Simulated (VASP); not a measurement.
# Sb (P6_3/mmc) in VASP: single point with PBE

Aim: the single point of Sb with PBE.

Program: VASP 6.6.1. These are calculated values, not measurements. Logs are shortened: lines on timing, memory, paths and dates and some standing lists are left out, and cuts for length are marked.

### 1 The cell of the first run

Symmetry: P6_3/mmc, No. 194, hexagonal system. Conventional cell: a = 3.374 Å, b = 3.374 Å, c = 5.570 Å, α = 90.00°, β = 90.00°, γ = 120.00°. Within 4.4 Å of Sb (site symmetry -6m2) lie 12 Sb at 3.37 to 3.40 Å.

This isn't the form of Sb at room conditions, which is rhombohedral.

### 2 Single point, PBE

INCAR

```
SYSTEM = Sb
ALGO     = Normal         ! electronic algorithm
EDIFF    = 1E-6           ! SCF threshold, eV
ENCUT    = 500            ! plane-wave cutoff, eV
GGA      = PE             ! functional
GGA_COMPAT= .FALSE.      
ISIF     = 2              ! what is computed and relaxed
ISMEAR   = 0              ! smearing method
LASPH    = .TRUE.         ! aspherical terms in the spheres
LCHARG   = .FALSE.        ! write CHGCAR
LREAL    = .FALSE.        ! projectors in reciprocal space
LWAVE    = .FALSE.        ! write WAVECAR
NBANDS   = 12             ! bands
NELM     = 120            ! most SCF steps
PREC     = Accurate       ! precision mode
SIGMA    = 0.05           ! smearing width, eV
```

KPOINTS

```
k-points
0
G
  14 14 8
  0 0 0
```

POSCAR

```
Sb
1.0
    3.3740248763      0.0000000000      0.0000000000
   -1.6870124382      2.9219912559      0.0000000000
    0.0000000000      0.0000000000      5.5697777137
Sb
2
Direct
    0.3333333333      0.6666666667      0.2500000000
    0.6666666667      0.3333333333      0.7500000000
```

Potentials or basis: VASP PAW PBE potentials, release 64 (Sb).

Launch:

```bash
$ cat potpaw_PBE.64/Sb/POTCAR > POTCAR
$ mpirun -np 1 vasp_std > vasp.out
```

OUTCAR:

```text
SYSTEM = Sb
   EDIFF = 1E-6
   ENCUT = 500
   GGA = PE
   ISIF = 2
   ISMEAR = 0
   LASPH = .TRUE.
   LREAL = .FALSE.
   NELM = 120
   PREC = Accurate

 ion  position               nearest neighbor table
   1  0.333  0.667  0.250-   2 3.40   2 3.40   2 3.40   2 3.40   2 3.40   2 3.40
   2  0.667  0.333  0.750-   1 3.40   1 3.40   1 3.40   1 3.40   1 3.40   1 3.40

  LATTYP: Found a hexagonal cell.
 ALAT       =     3.3740248763
 C/A-ratio  =     1.6507814607

  Lattice vectors:

 A1 = (   3.3740248763,   0.0000000000,   0.0000000000)
 A2 = (  -1.6870124382,   2.9219912559,   0.0000000000)
 A3 = (   0.0000000000,   0.0000000000,   5.5697777137)

Analysis of symmetry for initial positions (statically):
=====================================================================
 Subroutine PRICEL returns:
 Original cell was already a primitive cell.

 Routine SETGRP: Setting up the symmetry group for a
 hexagonal supercell.

 Subroutine GETGRP returns: Found 24 space group operations
 (whereof 12 operations were pure point group operations)
 out of a pool of 24 trial point group operations.

The static configuration has the point symmetry D_3d.
 The point group associated with its full space group is D_6h.

Analysis of symmetry for dynamics (positions and initial velocities):
=====================================================================
 Subroutine PRICEL returns:
 Original cell was already a primitive cell.

 Routine SETGRP: Setting up the symmetry group for a
 hexagonal supercell.

 Subroutine GETGRP returns: Found 24 space group operations
 (whereof 12 operations were pure point group operations)
 out of a pool of 24 trial point group operations.

The dynamic configuration has the point symmetry D_3d.
 The point group associated with its full space group is D_6h.

 Subroutine INISYM returns: Found 24 space group operations
 (whereof 12 operations are pure point group operations),
 and found     1 'primitive' translations

----------------------------------------------------------------------------------------

                                     Primitive cell

  volume of cell :      54.9117

  direct lattice vectors                    reciprocal lattice vectors
     3.374024876  0.000000000  0.000000000     0.296381929  0.171116186  0.000000000
    -1.687012438  2.921991256  0.000000000     0.000000000  0.342232373  0.000000000
     0.000000000  0.000000000  5.569777714     0.000000000  0.000000000  0.179540379

  length of vectors
     3.374024876  3.374024876  5.569777714     0.342232373  0.342232373  0.179540379

  position of ions in fractional coordinates (direct lattice)
     0.333333333  0.666666667  0.250000000
     0.666666667  0.333333333  0.750000000

  ion indices of the primitive-cell ions
   primitive index   ion index
                 1           1
                 2           2

----------------------------------------------------------------------------------------

 KPOINTS: k-points

Automatic generation of k-mesh.
 Grid dimensions read from file:
 generate k-points for:   14   14    8

 Generating k-lattice:

  Cartesian coordinates                     Fractional coordinates (reciprocal lattice)
     0.021170138  0.012222585  0.000000000     0.071428571  0.000000000  0.000000000
     0.000000000  0.024445169  0.000000000     0.000000000  0.071428571  0.000000000
     0.000000000  0.000000000  0.022442547     0.000000000  0.000000000  0.125000000

  Length of vectors
     0.024445169  0.024445169  0.022442547

  Shift w.r.t. Gamma in fractional coordinates (k-lattice)
     0.000000000  0.000000000  0.000000000

 Subroutine IBZKPT returns following result:
 ===========================================

 Found    120 irreducible k-points:

 Following reciprocal coordinates:
            Coordinates               Weight
  0.000000  0.000000  0.000000      1.000000
  0.071429 -0.000000  0.000000      6.000000
  0.142857  0.000000  0.000000      6.000000
  0.214286  0.000000  0.000000      6.000000
  0.285714  0.000000  0.000000      6.000000
  0.357143  0.000000  0.000000      6.000000
[... 16 lines left out ...]
  0.285714  0.285714  0.000000      6.000000
  0.357143  0.285714  0.000000      6.000000
 [... further k-points ...]
   k-points           NKPTS =    120   k-points in BZ     NKDIM =    120   number of bands    NBANDS=     12
   number of dos      NEDOS =    301   number of ions     NIONS =      2
   total plane-waves  NPLWV =  32928
   dimension x,y,z NGX =    28 NGY =   28 NGZ =   42
   dimension x,y,z NGXF=    56 NGYF=   56 NGZF=   84
   ions per type =               2
   NGX,Y,Z   is equivalent  to a cutoff of  13.80, 13.80, 12.54 a.u.
   NGXF,Y,Z  is equivalent  to a cutoff of  27.59, 27.59, 25.07 a.u.
 SYSTEM =  Sb
   PREC   = accura    normal or accurate (medium, high low for compatibility)
   ISTART =      0    job   : 0-new  1-cont  2-samecut
   ICHARG =      2    charge: 1-file 2-atom 10-const
   ISPIN  =      1    spin polarized calculation?
   LNONCOLLINEAR =      F non collinear calculations
   LSORBIT =      F    spin-orbit coupling
   LASPH  =      T    aspherical Exc in radial PAW
   ENCUT  =  500.0 eV  36.75 Ry    6.06 a.u.   6.15  6.15 10.15*2*pi/ulx,y,z
   NELM   =    120;   NELMIN=  2; NELMDL= -5     # of ELM steps
   EDIFF  = 0.1E-05   stopping-criterion for ELM
   LREAL  =      F    real-space projection
   EDIFFG = 0.1E-04   stopping-criterion for IOM
   NSW    =      0    number of steps for IOM
   IBRION =     -1    ionic relax: 0-MD 1-quasi-New 2-CG
   NFREE  =      0    steps in history (QN), initial steepest desc. (CG)
   ISIF   =      2    stress and relaxation
   ISYM   =      2    0-nonsym 1-usesym 2-fastsym
   POTIM  = 0.5000    time-step for ionic-motion
   TEBEG  =    0.0;   TEEND  =   0.0 temperature during run
   PSTRESS=    0.0 pullay stress
   NELECT =      10.0000    total number of electrons
   NUPDOWN=      -1.0000    fix difference up-down
   EMIN   =  10.00;   EMAX   =-10.00  energy-range for DOS
   EFERMI =   0.00;   METHOD = LEGACY
   ISMEAR =     0;   SIGMA  =   0.05  broadening in eV -4-tet -1-fermi 0-gaus
   EFERMI_NEDOS =   21; number of points for ismear=-14 and -15
   IALGO  =     38    algorithm
   IMIX   =      4    mixing-type and parameters
     AMIX     =   0.40;   BMIX     =  1.00
     AMIX_MAG =   1.60;   BMIX_MAG =  1.00
  volume/ion in A,a.u.               =      27.46       185.28
  Fermi-wavevector in a.u.,A,eV,Ry     =   0.927940  1.753552 11.715600  0.861072
  Thomas-Fermi vector in A             =   2.054063
   LORBIT       =      0    0 simple, 1 ext, 2 COOP (PROOUT), +10 PAW based schemes
   GGA     = PE    functional components
   LHFCALC =     F    Hartree Fock is set to
   AEXX    =    0.0000 exact exchange contribution
   IVDW    =     0    specifies the selected vdW correction
   LEPSILON=     F    determine dielectric tensor
   LRPA    =     F    only Hartree local field effects (RPA)
 non-spin polarized calculation
 Gauss-broadening in eV      SIGMA  =   0.05
  energy-cutoff  :      500.00
  volume of cell :       54.91
 maximum number of plane-waves:      1420
 NGX is ok and might be reduce to    28

 number of electron      10.0000001 magnetization

 Free energy of the ion-electron system (eV)
  ---------------------------------------------------
  ext. energy  EPLUGINS =         0.00000000
  ---------------------------------------------------
  free energy    TOTEN  =        -7.71990426 eV

  energy without entropy =       -7.71706284  energy(sigma->0) =       -7.71848355

 E-fermi :   8.3055     XC(G=0): -10.1462

 val. band max:        8.3005483672   @ k =   0.4286   0.0714   0.3750
 cond. band min:       8.3062189665   @ k =   0.2143   0.0714   0.2500
 fundamental gap:      0.0056705993
 Fermi energy:         8.3055395374

 k-point     1 :       0.0000    0.0000    0.0000
  band No.  band energies     occupation
      1      -4.5008      2.00000
      2      -0.9508      2.00000
      3       2.5622      2.00000
      4      11.8777      0.00000
      5      11.8777      0.00000
      6      13.3677      0.00000
      7      13.4147      0.00000
      8      13.4147      0.00000
      9      16.0111      0.00000
     10      17.2075      0.00000
     11      18.1702      0.00000
     12      18.1702      0.00000

 k-point     2 :       0.0714   -0.0000    0.0000
  band No.  band energies     occupation
      1      -4.4120      2.00000
      2      -0.8724      2.00000
      3       2.6549      2.00000
      4      10.9577      0.00000
      5      11.5348      0.00000
      6      12.9180      0.00000
      7      13.2965      0.00000
      8      13.4812      0.00000
      9      16.3738      0.00000
     10      16.9890      0.00000
     11      18.2186      0.00000
     12      18.2247      0.00000

 k-point     3 :       0.1429    0.0000    0.0000
  band No.  band energies     occupation
      1      -4.1463      2.00000
      2      -0.6413      2.00000
      3       2.9314      2.00000
      4       9.2111      0.00000
      5      10.8549      0.00000
      6      11.7022      0.00000
      7      12.9985      0.00000
      8      13.3677      0.00000
      9      15.4055      0.00000
     10      17.5141      0.00000
     11      17.8340      0.00000
     12      18.4379      0.00000
[... 286 lines left out ...]
 k-point    23 :       0.2857    0.2857    0.0000
  band No.  band energies     occupation
      1      -0.6410      2.00000
      2       0.7108      2.00000
      3       4.3093      2.00000
      4       5.2183      2.00000
      5       6.5681      2.00000
      6       6.8538      2.00000
      7       7.8369      2.00000
      8       8.4881      0.00000
      9      12.2366      0.00000
     10      18.9917      0.00000
     11      19.3277      0.00000
     12      19.8120      0.00000

 k-point    24 :       0.3571    0.2857    0.0000
  band No.  band energies     occupation
      1      -0.1000      2.00000
      2       0.3936      2.00000
      3       4.0194      2.00000
      4       5.8613      2.00000
      5       6.0963      2.00000
      6       7.1740      2.00000
      7       7.4977      2.00000
      8       7.9096      2.00000
      9      11.9806      0.00000
     10      19.1007      0.00000
     11      20.4036      0.00000
     12      20.8605      0.00000

 [... further k-points ...]

------------------------ aborting loop because EDIFF is reached ----------------------------------------

  FORCE on cell =-STRESS in cart. coord.  units (eV):
  Direction    XX          YY          ZZ          XY          YZ          ZX
  --------------------------------------------------------------------------------------
  -------------------------------------------------------------------------------------
  Total       -0.0489225     -0.0489225     -0.0523978      0.0000000      0.0000000      0.0000000
  in kB       -1.4274270     -1.4274270     -1.5288275      0.0000000      0.0000000      0.0000000
  external PRESSURE =      -1.4612272 kB  Pullay stress =       0.0000000 kB

 VOLUME and BASIS-vectors are now :
 -----------------------------------------------------------------------------
  energy-cutoff  :      500.00
  volume of cell :       54.91
      direct lattice vectors                 reciprocal lattice vectors
     3.374024876  0.000000000  0.000000000     0.296381929  0.171116186  0.000000000
    -1.687012438  2.921991256  0.000000000     0.000000000  0.342232373  0.000000000
     0.000000000  0.000000000  5.569777714     0.000000000  0.000000000  0.179540379

 POSITION                                       TOTAL-FORCE (eV/Angst)
 -----------------------------------------------------------------------------------
     -0.00000      1.94799      1.39244        -0.000000      0.000000      0.000000
      1.68701      0.97400      4.17733         0.000000     -0.000000      0.000000
 -----------------------------------------------------------------------------------
    total drift:                                0.000000     -0.000000      0.000000

  FREE ENERGIE OF THE ION-ELECTRON SYSTEM (eV)
  ---------------------------------------------------
  free  energy   TOTEN  =        -7.7199042634 eV

  energy  without entropy=       -7.7170628432  energy(sigma->0) =       -7.71848355
```

Run time: 68 s. Hardware: 1 thread of Intel Xeon (Emerald Rapids), shared host; peak memory 0.21 GiB.

What came out:

```yaml
Free_energy: -7.7199 eV
Pressure: -0.1 GPa
Band_gap_on_the_k_mesh: zero (bands 5 and 6 overlap by 7.26 eV)
```

Caveat: spin-orbit coupling is left out, which moves the levels of the heavy elements.
